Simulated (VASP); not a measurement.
Input of a VASP 6.6.1 run:

File POSCAR:

```
MoS2
1.0
    3.1838783761      0.0000000000      0.0000000000
   -1.5919391881      2.7573195563      0.0000000000
    0.0000000000      0.0000000000     30.5725179208
Mo S
1 2
Direct
    0.3333333333      0.6666666667      0.2943820337
    0.6666666667      0.3333333333      0.3451609945
    0.6666666667      0.3333333333      0.2436030729
```

Contents of INCAR.step1:

```
PREC     = Accurate       # precision mode
ENCUT    = 520            # plane-wave cutoff, eV
ISMEAR   = 0              # smearing method
SIGMA    = 0.01           # smearing width, eV
LREAL    = False          # projectors in reciprocal space
LASPH    = True           # aspherical terms in the spheres
NELM     = 80             # most SCF steps
LDIPOL   = True         
IDIPOL   = 3            
DIPOL    = 0.5 0.5 0.294
NBANDS   = 20             # bands
GGA      = PE             # functional
ALGO     = Normal         # electronic algorithm
EDIFF    = 1E-4           # SCF threshold, eV
LWAVE    = True           # write WAVECAR
LCHARG   = False          # write CHGCAR
```

Contents of INCAR.step2:

```
PREC     = Accurate       # precision mode
ENCUT    = 520            # plane-wave cutoff, eV
EDIFF    = 1E-6           # SCF threshold, eV
ISMEAR   = 0              # smearing method
SIGMA    = 0.01           # smearing width, eV
LREAL    = False          # projectors in reciprocal space
LASPH    = True           # aspherical terms in the spheres
NELM     = 80             # most SCF steps
ALGO     = Normal         # electronic algorithm
ISIF     = 2              # what is computed and relaxed
LWAVE    = False          # write WAVECAR
LCHARG   = False          # write CHGCAR
LDIPOL   = True         
IDIPOL   = 3            
DIPOL    = 0.5 0.5 0.294
METAGGA  = R2SCAN         # meta-GGA
LMIXTAU  = True         
NBANDS   = 20             # bands
ISTART   = 1
```

File KPOINTS:

```
Automatic mesh
0
Gamma
  6 6 1
```

Potentials or basis: VASP PAW PBE potentials, release 64 (Mo_sv, S).

Launch:

```bash
$ cat potpaw_PBE.64/Mo_sv/POTCAR potpaw_PBE.64/S/POTCAR > POTCAR
$ cp INCAR.step1 INCAR
$ mpirun -np 1 vasp_std > vasp.out
$ cp INCAR.step2 INCAR
$ mpirun -np 1 vasp_std > vasp.out
```

(1) Predict the largest force.

(2) Predict the band gap on the k mesh.

Results:

(1) 0.005 eV/Å.

(2) 1.69 eV, indirect (least direct gap 1.77 eV).

Caveat: the PAW data sets were made with another functional, which shifts forces and pressure a little.

Cost: the r2SCAN single point behind this (3 atoms in its input) needed 1.9 min of wall time on one MPI rank of Intel Xeon 6975P-C (Granite Rapids). The host was shared with other jobs, which can slow a run.
